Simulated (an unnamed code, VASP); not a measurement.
## BaHfO3: VASP beside the unnamed code

```
Ba Hf O
1.0
     4.56950    0.00000    0.00000
     0.00000    4.56950    0.00000
     0.00000    0.00000    4.56950
Ba Hf O
1 1 3
Direct
  0.50000 0.50000 0.50000
  0.00000 0.00000 0.00000
  0.00000 0.50000 0.50000
  0.50000 0.00000 0.50000
  0.50000 0.50000 0.00000
```

Change from the starting cell: species swapped into the Mn3PdN type (Pm-3m, No. 221).

Alike in both runs: functional PBE; k mesh 3 × 3 × 3; occupations gaussian, width 0.15 eV; no spin polarisation.

The unnamed code relaxed the structure, and its values are those at the end. VASP's run is a single point on that final structure, the one shown.

|  | VASP | unnamed code |
| --- | --- | --- |
| version | VASP 6.6.1 | unnamed code |
| potentials or method | VASP PAW PBE potentials, release 64 (Ba_sv, Hf_pv, O) | scalar-relativistic, plane waves, PAW |
| plane-wave cutoff (eV) | 600 | 420 |
| valence electrons in the cell | 38 | 54 |

```tsv
	VASP	unnamed code	unnamed code less VASP
gap on the k mesh at the Fermi level (eV)	none	none	-
pressure (GPa)	3.6	0.5	-3.10
```

A gap of «none» marks a metal or a gap that the smearing closes. VASP's potentials hold 38 valence electrons a cell and the unnamed code's 54, so a difference there can come from the potentials and not from the codes.

The k mesh is coarse, so the values compare programs but aren't converged. Neither program's run includes spin-orbit coupling.

Run times:

|  | VASP | unnamed code |
| --- | --- | --- |
| wall time | not given | 5.5 s |
| run on | 1 core | 1 thread |
| processor | AMD EPYC 7R43 (Zen 3) | Intel Xeon Platinum 8259CL (Skylake/Cascade Lake) |
| launch command | `mpirun -np 1 vasp_std > vasp.out` | `dft run input.yaml --threads 1 --pin off --max-ram 2560MiB --backend cpu --events-out ev --progress --plain --runs-dir out` |

Each time is that of a single run on a shared host, so it is rough. The unnamed code's time covers its whole relaxation, of 3 steps. The unnamed code was a development build.
